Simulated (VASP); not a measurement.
A run of VASP 6.6.1:

Contents of POSCAR:

```
AlN
1.0
    0.0000000000      2.0154951942      2.0154951942
    2.0154951942      0.0000000000      2.0154951942
    2.0154951942      2.0154951942      0.0000000000
Al N
1 1
Direct
    0.0000000000      0.0000000000      0.0000000000
    0.2500000000      0.2500000000      0.2500000000
```

INCAR.step1

```
PREC = Accurate ; ENCUT = 520
EDIFF = 1E-6 ; ISMEAR = -1
SIGMA = 0.1 ; LREAL = False
LASPH = True ; NELM = 120
ALGO = Normal ; ISIF = 2
LWAVE = False ; LCHARG = True
GGA = CA ; NBANDS = 11
GGA_COMPAT = False ; NEDOS = 2001
LORBIT = 11
```

File KPOINTS.step1:

```
regular mesh
0
Gamma
  17 17 17
```

INCAR.step2

```
PREC = Accurate ; ENCUT = 520
EDIFF = 1E-6 ; ISMEAR = -5
SIGMA = 0.1 ; LREAL = False
LASPH = True ; NELM = 120
ALGO = Normal ; ISIF = 2
LWAVE = False ; LCHARG = False
GGA = CA ; LORBIT = 11
NEDOS = 1001 ; ICHARG = 11
GGA_COMPAT = False
```

KPOINTS.step2

```
regular mesh
0
Gamma
  26 26 26
```

Potentials or basis: VASP PAW LDA potentials, release 64 (Al, N).

The run is started by

```bash
$ cat potpaw_LDA.64/Al/POTCAR potpaw_LDA.64/N/POTCAR > POTCAR
$ cp INCAR.step1 INCAR
$ cp KPOINTS.step1 KPOINTS
$ mpirun -np 1 vasp_std > vasp.out
$ cp INCAR.step2 INCAR
$ cp KPOINTS.step2 KPOINTS
$ mpirun -np 1 vasp_std > vasp.out
```

Hardware: 1 thread of Intel Xeon 8481C (shared host).

**Question.** Estimate the wall time of this run.

**Answer.** Wall time 40 s on 1 thread of Intel Xeon 8481C (shared host), peak memory 0.18 GiB. Counts: k points 511.
